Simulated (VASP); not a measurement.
A run of VASP 6.6.1:

The input INCAR:

```
SYSTEM = K
ALGO     = Normal         ! electronic algorithm
EDIFF    = 1E-6           ! SCF threshold, eV
ENCUT    = 520            ! plane-wave cutoff, eV
GGA      = PS             ! functional
ISIF     = 2              ! what is computed and relaxed
ISMEAR   = -1             ! smearing method
LASPH    = .TRUE.         ! aspherical terms in the spheres
LCHARG   = .FALSE.        ! write CHGCAR
LREAL    = .FALSE.        ! projectors in reciprocal space
LWAVE    = .FALSE.        ! write WAVECAR
NBANDS   = 16             ! bands
NELM     = 80             ! most SCF steps
PREC     = Accurate       ! precision mode
SIGMA    = 0.1            ! smearing width, eV
```

Contents of KPOINTS:

```
k-points
0
G
  9 9 5
  0 0 0
```

File POSCAR:

```
K
1.0
    4.6549393048      0.0000000000      0.0000000000
   -2.3274696524      4.0312956910      0.0000000000
    0.0000000000      0.0000000000      7.6015158847
K
2
Direct
    0.3333333333      0.6666666667      0.2500000000
    0.6666666667      0.3333333333      0.7500000000
```

Potentials or basis: VASP PAW PBE potentials, release 64 (K_sv).

Run with:

```bash
$ cat potpaw_PBE.64/K_sv/POTCAR > POTCAR
$ mpirun -np 1 vasp_std > vasp.out
```

Hardware: 1 thread of Intel(R) Xeon(R) Platinum 8488C (Sapphire Rapids), on a shared host.

Q: How long does it take, and how much memory?

A: It took 56 s on 1 thread of Intel(R) Xeon(R) Platinum 8488C (Sapphire Rapids), on a shared host, peak memory 0.27 GiB. Counts: scf iterations 11, k points 36.
